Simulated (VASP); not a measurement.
MoS: single point with revPBE

MoS, a slab with vacuum:

```xyz
4
Lattice="3.1431 0.0000 0.0000 -1.5716 2.7220 0.0000 0.0000 0.0000 21.2833" Properties=species:S:1:pos:R:3 pbc="T T T"
Mo    1.5716    0.9073    7.5000
Mo    0.0000    1.8147   13.7833
S     0.0000    1.8147    9.0579
S     0.0000    0.0000   12.2249
```

* Program: VASP 6.6.1
* Task: single point
* Functional: revPBE
* Potentials or basis: VASP PAW PBE potentials, release 64 (Mo_sv, S)
* Cutoff: 400 eV
* k mesh: 9 × 9 × 1
* Occupations: gaussian, width 0.05 eV
* Spin: no spin polarisation

```json
{
 "Largest force": "0.872 eV/Å",
 "Band gap on the k mesh": "zero (bands 20 and 21 overlap by 0.10 eV)"
}
```

Forces on the atoms (eV/Å):
```
Mo   0.000  0.000  0.707
Mo   0.000  0.000 -0.720
S    0.000  0.000 -0.859
S    0.000  0.000  0.872
```

Levels at points of the mesh, in eV from the Fermi level:
```csv
k point,band 16,band 17,band 18,band 19,band 20,band 21,band 22,band 23,band 24,band 25
"(0.00, 0.00, 0.00)",-2.44,-1.15,-0.56,-0.51,0.10,0.10,0.11,0.11,0.15,2.73
```

Wall time 2.1 min on 1 thread of Intel Xeon 8481C (shared host), peak memory 0.27 GiB.

Caveat: the PAW data sets were made with another functional, which shifts forces and pressure a little.
